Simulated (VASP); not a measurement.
# SiS2 (P1) in VASP: single point with PBE+D3(BJ)

Aim: the single point of SiS2 with PBE+D3(BJ).

All numbers are computed with VASP 6.6.1; they aren't measurements. Logs are shortened: lines on timing, memory, paths and dates and some standing lists are left out, and cuts for length are marked.

### 1 The cell of the first run

The typed cell holds 18 atoms: a = 5.650 Å, b = 9.570 Å, c = 9.997 Å, α = 118.60°, β = 106.42°, γ = 90.00°.

### 2 Single point, PBE+D3(BJ)

INCAR

```
PREC     = Accurate       # precision mode
ENCUT    = 400            # plane-wave cutoff, eV
EDIFF    = 1E-6           # SCF threshold, eV
ISMEAR   = -1             # smearing method
SIGMA    = 0.02           # smearing width, eV
LREAL    = F              # projectors in reciprocal space
LASPH    = T              # aspherical terms in the spheres
NELM     = 120            # most SCF steps
ALGO     = Normal         # electronic algorithm
ISIF     = 2              # what is computed and relaxed
LWAVE    = F              # write WAVECAR
LCHARG   = F              # write CHGCAR
GGA      = PE             # functional
IVDW     = 12             # dispersion correction
NBANDS   = 63             # bands
GGA_COMPAT= F
```

KPOINTS

```
Automatic mesh
0
Gamma
  2 2 2
  0.5 0.5 0.5
```

POSCAR

```
SiS2
1.0
    5.6500000000      0.0000000000      0.0000000000
    0.0000000000      9.5700000000      0.0000000000
   -2.8250000000     -4.7850000000      8.3100000000
Si S
6 12
Direct
    0.2563158323      0.2497157121      0.4926688327
    0.5825693422      0.5803188250      0.1677415162
    0.8927057887      0.9181192743      0.8359340554
    0.0872486905      0.0858019639      0.1617472924
    0.4177957719      0.4165056096      0.8365717208
    0.7575996248      0.7502391414      0.5057493381
    0.4548349303      0.5569414827      0.3437095066
    0.7983074872      0.8851659697      0.0107933815
    0.1405754580      0.2018236538      0.6544061372
    0.1867489264      0.1149673766      0.9884139591
    0.5342671533      0.4593995009      0.6689590854
    0.8942887532      0.7699229495      0.3331113117
    0.3908765921      0.0583167040      0.3242862816
    0.7128184484      0.3918812237      1.0048163658
    0.0474018544      0.7282407012      0.6798571600
    0.2821105651      0.6080838298      1.0024186522
    0.6066253604      0.9430940352      0.6592839952
    0.9561946986      0.2815488070      0.3295826715
```

Potentials or basis: VASP PAW PBE potentials, release 64 (Si, S).

Started as:

```sh
> cat potpaw_PBE.64/Si/POTCAR potpaw_PBE.64/S/POTCAR > POTCAR
> mpirun -np 1 vasp_std > vasp.out
```

OUTCAR:

```text
PREC = Accurate
   ENCUT = 400
   EDIFF = 1E-6
   ISMEAR = -1
   LREAL = F
   LASPH = T
   NELM = 120
   ISIF = 2
   GGA = PE
   IVDW = 12
 IVDW          = 12

 ion  position               nearest neighbor table
   1  0.256  0.250  0.493-  13 2.13  18 2.13   9 2.14  11 2.16   4 2.75   5 2.86
   2  0.583  0.580  0.168-  14 2.08  16 2.13  12 2.15   7 2.18   5 2.75   6 2.81
   3  0.893  0.918  0.836-  10 2.11   8 2.12  15 2.13  17 2.14   4 2.71   6 2.75
   4  0.087  0.086  0.162-  10 2.10   8 2.11  13 2.12  18 2.14   3 2.71   1 2.75
   5  0.418  0.417  0.837-  14 2.11  16 2.12  11 2.17   9 2.19   2 2.75   1 2.86
   6  0.758  0.750  0.506-  15 2.12  17 2.13   7 2.13  12 2.16   3 2.75   2 2.81
   7  0.455  0.557  0.344-   6 2.13   2 2.18
   8  0.798  0.885  0.011-   4 2.11   3 2.12
   9  0.141  0.202  0.654-   1 2.14   5 2.19
  10  0.187  0.115  0.988-   4 2.10   3 2.11
  11  0.534  0.459  0.669-   1 2.16   5 2.17
  12  0.894  0.770  0.333-   2 2.15   6 2.16
  13  0.391  0.058  0.324-   4 2.12   1 2.13
  14  0.713  0.392  0.005-   2 2.08   5 2.11
  15  0.047  0.728  0.680-   6 2.12   3 2.13
  16  0.282  0.608  0.002-   5 2.12   2 2.13
  17  0.607  0.943  0.659-   6 2.13   3 2.14
  18  0.956  0.282  0.330-   1 2.13   4 2.14

  LATTYP: Found a body centered orthorhombic cell.
 ALAT       =     5.6500000000
 B/A-ratio  =     1.6938053097
 C/A-ratio  =     2.9415929204

  Lattice vectors:

 A1 = (   2.8250000000,   4.7850000000,  -8.3100000000)
 A2 = (  -2.8250000000,  -4.7850000000,  -8.3100000000)
 A3 = (  -2.8250000000,   4.7850000000,   8.3100000000)

Analysis of symmetry for initial positions (statically):
=====================================================================
 Subroutine PRICEL returns:
 Original cell was already a primitive cell.

 Routine SETGRP: Setting up the symmetry group for a
 body centered orthorhombic supercell.

 Subroutine GETGRP returns: Found  1 space group operations
 (whereof  1 operations were pure point group operations)
 out of a pool of  8 trial point group operations.

The static configuration has the point symmetry C_1 .

Analysis of symmetry for dynamics (positions and initial velocities):
=====================================================================
 Subroutine PRICEL returns:
 Original cell was already a primitive cell.

 Routine SETGRP: Setting up the symmetry group for a
 body centered orthorhombic supercell.

 Subroutine GETGRP returns: Found  1 space group operations
 (whereof  1 operations were pure point group operations)
 out of a pool of  8 trial point group operations.

The dynamic configuration has the point symmetry C_1 .

 Subroutine INISYM returns: Found  1 space group operations
 (whereof  1 operations are pure point group operations),
 and found     1 'primitive' translations

----------------------------------------------------------------------------------------

                                     Primitive cell

  volume of cell :     449.3259

  direct lattice vectors                    reciprocal lattice vectors
     5.650000000  0.000000000  0.000000000     0.176991150  0.000000000  0.060168472
     0.000000000  9.570000000  0.000000000     0.000000000  0.104493208  0.060168472
    -2.825000000 -4.785000000  8.310000000     0.000000000  0.000000000  0.120336943

  length of vectors
     5.650000000  9.570000000  9.996646938     0.186938793  0.120578089  0.120336943

  position of ions in fractional coordinates (direct lattice)
     0.256315832  0.249715712  0.492668833
     0.582569342  0.580318825  0.167741516
     0.892705789  0.918119274  0.835934055
     0.087248690  0.085801964  0.161747292
     0.417795772  0.416505610  0.836571721
     0.757599625  0.750239141  0.505749338
[... 10 lines left out ...]
     0.606625360  0.943094035  0.659283995
     0.956194699  0.281548807  0.329582671

  ion indices of the primitive-cell ions
   primitive index   ion index
                 1           1
                 2           2
                 3           3
                 4           4
                 5           5
                 6           6
[... 10 lines left out ...]
                17          17
                18          18

----------------------------------------------------------------------------------------

 KPOINTS: Automatic mesh

Automatic generation of k-mesh.
 Grid dimensions read from file:
 generate k-points for:    2    2    2

 Generating k-lattice:

  Cartesian coordinates                     Fractional coordinates (reciprocal lattice)
     0.088495575  0.000000000  0.030084236     0.500000000  0.000000000  0.000000000
     0.000000000  0.052246604  0.030084236     0.000000000  0.500000000  0.000000000
     0.000000000  0.000000000  0.060168472     0.000000000  0.000000000  0.500000000

  Length of vectors
     0.093469396  0.060289044  0.060168472

  Shift w.r.t. Gamma in fractional coordinates (k-lattice)
     0.500000000  0.500000000  0.500000000

 Subroutine IBZKPT returns following result:
 ===========================================

 Found      8 irreducible k-points:

 Following reciprocal coordinates:
            Coordinates               Weight
  0.250000  0.250000  0.250000      2.000000
  0.250000 -0.250000  0.500000      2.000000
 -0.250000  0.250000  0.250000      2.000000
 -0.250000 -0.250000  0.000000      2.000000
  0.250000  0.250000  0.500000      2.000000
  0.250000 -0.250000  0.250000      2.000000
 -0.250000 -0.250000  0.250000      2.000000
 -0.250000  0.250000 -0.000000      2.000000
   k-points           NKPTS =      8   k-points in BZ     NKDIM =      8   number of bands    NBANDS=     63
   number of dos      NEDOS =    301   number of ions     NIONS =     18
   total plane-waves  NPLWV = 179200
   dimension x,y,z NGX =    40 NGY =   64 NGZ =   70
   dimension x,y,z NGXF=    80 NGYF=  128 NGZF=  140
   ions per type =               6  12
   NGX,Y,Z   is equivalent  to a cutoff of  11.77, 11.12, 11.64 a.u.
   NGXF,Y,Z  is equivalent  to a cutoff of  23.54, 22.24, 23.28 a.u.
 SYSTEM =  unknown system
   PREC   = accura    normal or accurate (medium, high low for compatibility)
   ISTART =      0    job   : 0-new  1-cont  2-samecut
   ICHARG =      2    charge: 1-file 2-atom 10-const
   ISPIN  =      1    spin polarized calculation?
   LNONCOLLINEAR =      F non collinear calculations
   LSORBIT =      F    spin-orbit coupling
   LASPH  =      T    aspherical Exc in radial PAW
   ENCUT  =  400.0 eV  29.40 Ry    5.42 a.u.   9.21 15.61 16.30*2*pi/ulx,y,z
   NELM   =    120;   NELMIN=  2; NELMDL= -5     # of ELM steps
   EDIFF  = 0.1E-05   stopping-criterion for ELM
   LREAL  =      F    real-space projection
   EDIFFG = 0.1E-04   stopping-criterion for IOM
   NSW    =      0    number of steps for IOM
   IBRION =     -1    ionic relax: 0-MD 1-quasi-New 2-CG
   NFREE  =      0    steps in history (QN), initial steepest desc. (CG)
   ISIF   =      2    stress and relaxation
   ISYM   =      2    0-nonsym 1-usesym 2-fastsym
   POTIM  = 0.5000    time-step for ionic-motion
   TEBEG  =    0.0;   TEEND  =   0.0 temperature during run
   PSTRESS=    0.0 pullay stress
   NELECT =      96.0000    total number of electrons
   NUPDOWN=      -1.0000    fix difference up-down
   EMIN   =  10.00;   EMAX   =-10.00  energy-range for DOS
   EFERMI =   0.00;   METHOD = LEGACY
   ISMEAR =    -1;   SIGMA  =   0.02  broadening in eV -4-tet -1-fermi 0-gaus
   EFERMI_NEDOS =   21; number of points for ismear=-14 and -15
   IALGO  =     38    algorithm
   IMIX   =      4    mixing-type and parameters
     AMIX     =   0.40;   BMIX     =  1.00
     AMIX_MAG =   1.60;   BMIX_MAG =  1.00
  volume/ion in A,a.u.               =      24.96       168.46
  Fermi-wavevector in a.u.,A,eV,Ry     =   0.978689  1.849454 13.032102  0.957832
  Thomas-Fermi vector in A             =   2.109484
   LORBIT       =      0    0 simple, 1 ext, 2 COOP (PROOUT), +10 PAW based schemes
   GGA     = PE    functional components
   LHFCALC =     F    Hartree Fock is set to
   AEXX    =    0.0000 exact exchange contribution
   IVDW    =    12    specifies the selected vdW correction
   LEPSILON=     F    determine dielectric tensor
   LRPA    =     F    only Hartree local field effects (RPA)
 non-spin polarized calculation
  energy-cutoff  :      400.00
  volume of cell :      449.33
 maximum number of plane-waves:      8172
 NGX is ok and might be reduce to    40
   NGX = 19   NGY = 31   NGZ = 33

 number of electron      96.0000003 magnetization

 Free energy of the ion-electron system (eV)
  ---------------------------------------------------
  ext. energy  EPLUGINS =         0.00000000
  ---------------------------------------------------
  free energy    TOTEN  =       -93.70824564 eV

  energy without entropy =      -93.70824564  energy(sigma->0) =      -93.70824564

 E-fermi :   2.3900     XC(G=0):  -8.1767

 val. band max:        1.9336092426   @ k =   0.2500  -0.2500   0.5000
 cond. band min:       5.1329696286   @ k =  -0.2500   0.2500  -0.0000
 fundamental gap:      3.1993603860
 Fermi energy:         2.3900469141

 k-point     1 :       0.2500    0.2500    0.2500
  band No.  band energies     occupation
      1     -12.4964      2.00000
      2     -12.2840      2.00000
      3     -12.0589      2.00000
      4     -11.2437      2.00000
      5     -11.0193      2.00000
      6     -10.4857      2.00000
[... 52 lines left out ...]
     59       6.9727      0.00000
     60       7.0549      0.00000

 k-point     2 :       0.2500   -0.2500    0.5000
  band No.  band energies     occupation
      1     -12.4977      2.00000
      2     -12.2816      2.00000
      3     -12.0573      2.00000
      4     -11.2474      2.00000
      5     -11.0304      2.00000
      6     -10.4698      2.00000
[... 367 lines left out ...]
     59       6.8888      0.00000
     60       7.0947      0.00000

 k-point     8 :      -0.2500    0.2500   -0.0000
  band No.  band energies     occupation
      1     -12.5661      2.00000
      2     -12.2228      2.00000
      3     -11.9888      2.00000
      4     -11.2895      2.00000
      5     -11.0627      2.00000
      6     -10.4703      2.00000
[... 52 lines left out ...]
     59       6.9415      0.00000
     60       7.1398      0.00000
 [bands above 60 left out]

------------------------ aborting loop because EDIFF is reached ----------------------------------------

 Edisp (eV)   -4.18478

 E8    (eV) :    -1.5545

  FORCE on cell =-STRESS in cart. coord.  units (eV):
  Direction    XX          YY          ZZ          XY          YZ          ZX
  --------------------------------------------------------------------------------------
  -------------------------------------------------------------------------------------
  Total       1.05524     1.74293     1.49435    -1.84721     1.79789     0.05618
  in kB       3.76269     6.21484     5.32846    -6.58666     6.41079     0.20034
  external pressure =        5.10 kB  Pullay stress =        0.00 kB

 VOLUME and BASIS-vectors are now :
 -----------------------------------------------------------------------------
  energy-cutoff  :      400.00
  volume of cell :      449.33
      direct lattice vectors                 reciprocal lattice vectors
     5.650000000  0.000000000  0.000000000     0.176991150  0.000000000  0.060168472
     0.000000000  9.570000000  0.000000000     0.000000000  0.104493208  0.060168472
    -2.825000000 -4.785000000  8.310000000     0.000000000  0.000000000  0.120336943

 POSITION                                       TOTAL-FORCE (eV/Angst)
 -----------------------------------------------------------------------------------
      0.05640      0.03236      4.09408         0.014077      0.148449      0.478968
      2.81765      4.75101      1.39393        -0.513122      0.116553      1.159487
      2.68227      4.78646      6.94661         0.147992     -0.035481     -0.528694
      0.03602      0.04716      1.34412        -0.165909      0.123032      0.496432
     -0.00277     -0.01704      6.95191        -0.170491      0.016071     -1.156976
      2.85170      4.75978      4.20278         0.154699      0.046107     -0.436444
[... 10 lines left out ...]
      1.56496      5.87074      5.47865        -0.145538      0.186674      0.383357
      4.47143      1.11737      2.73883        -0.060571      0.192119      0.053738
 -----------------------------------------------------------------------------------
    total drift:                                0.000016     -0.000130      0.000356

  FREE ENERGIE OF THE ION-ELECTRON SYSTEM (eV)
  ---------------------------------------------------
  free  energy   TOTEN  =       -97.8930278251 eV

  energy  without entropy=      -97.8930278251  energy(sigma->0) =      -97.89302783
```

Run time: 6.1 min. Hardware: 1 thread of Intel Xeon 8259CL, shared host; peak memory 0.43 GiB.

Results:

* Free energy: -97.8930 eV
* Pressure: 0.5 GPa
* Largest force: 1.334 eV/Å
* Band gap on the k mesh: 3.20 eV (least direct gap 3.32 eV)
* Dispersion energy per atom: -0.232 eV

Forces on the atoms (eV/Å):
```
Si   0.014  0.148  0.479
Si  -0.513  0.117  1.159
Si   0.148 -0.035 -0.529
Si  -0.166  0.123  0.496
Si  -0.170  0.016 -1.157
Si   0.155  0.046 -0.436
S    0.277 -0.027 -0.581
S   -0.510 -0.358 -0.320
S    0.003  0.133  0.531
S    0.471  0.681  0.155
S   -0.045 -0.133  0.093
S   -0.314  0.104  0.196
S    0.303 -0.292  0.149
S    0.813 -0.942 -0.479
S    0.099 -0.344 -0.163
S   -0.358  0.385 -0.032
S   -0.146  0.187  0.383
S   -0.061  0.192  0.054
```

Levels at points of the mesh, in eV from the valence-band top:
```csv
k point,band 45,band 46,band 47,band 48,band 49,band 50,band 51,band 52
"(0.25, 0.25, 0.25)",-0.70,-0.55,-0.45,-0.02,3.45,3.49,3.55,4.04
```

Caveat: the k points lie up to 0.59 Å⁻¹ apart; the atoms stand as in a frame of molecular dynamics; a shifted mesh leaves out Γ, where band edges can lie; forces of over 1 eV/Å act on the atoms, so gaps and moduli don't describe the material at rest. A k mesh can miss the band edges.
